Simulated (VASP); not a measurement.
Write the native input for VASP 6.6.1 that does the following.

* Task: single point
* Functional: PBE
* Potentials or basis: VASP PAW PBE potentials, release 64 (Lu, C)
* Cutoff: 520 eV
* k mesh: 8 × 8 × 8
* Occupations: gaussian, width 0.05 eV
* Spin: no spin polarisation
* Dipole correction: no
* Further INCAR settings: ALGO = Normal; EDIFF = 1e-06; NBANDS = 37

The structure of LuC lies in POSCAR:

```
LuC
1.0
    0.0000000000      5.2836788488      5.2836788488
    2.6418394244      0.0000000000      2.6418394244
    2.6418394244      2.6418394244      0.0000000000
Lu C
2 2
Direct
    0.0000000000      0.0000000000      0.0000000000
    0.5000000000      0.0000000000      0.0000000000
    0.1250000000      0.2500000000      0.2500000000
    0.6250000000      0.2500000000      0.2500000000
```

One way to write it, as run:

INCAR

```
SYSTEM = LuC
PREC = Accurate
ENCUT = 520
EDIFF = 1E-6
ISMEAR = 0
SIGMA = 0.05
LREAL = .FALSE.
LASPH = .TRUE.
NELM = 80
ALGO = Normal
ISIF = 2
LWAVE = .FALSE.
LCHARG = .FALSE.
GGA = PE
NBANDS = 37
```

KPOINTS

```
Automatic mesh
0
G
  8 8 8
  0 0 0
```

Potentials or basis: VASP PAW PBE potentials, release 64 (Lu, C).

Launch:

```sh
$ cat potpaw_PBE.64/Lu/POTCAR potpaw_PBE.64/C/POTCAR > POTCAR
$ mpirun -np 1 vasp_std > vasp.out
```

Results of the run:

The pressure is 0.6 GPa and the band gap on the k mesh is zero (bands 29 and 30 overlap by 1.24 eV).

Caveat: spin-orbit coupling is left out, which moves the levels of the heavy elements.

Run time: 2.2 min on 1 thread of Intel(R) Xeon(R) 6975P-C (Granite Rapids), on a shared host, peak memory 0.3 GiB.
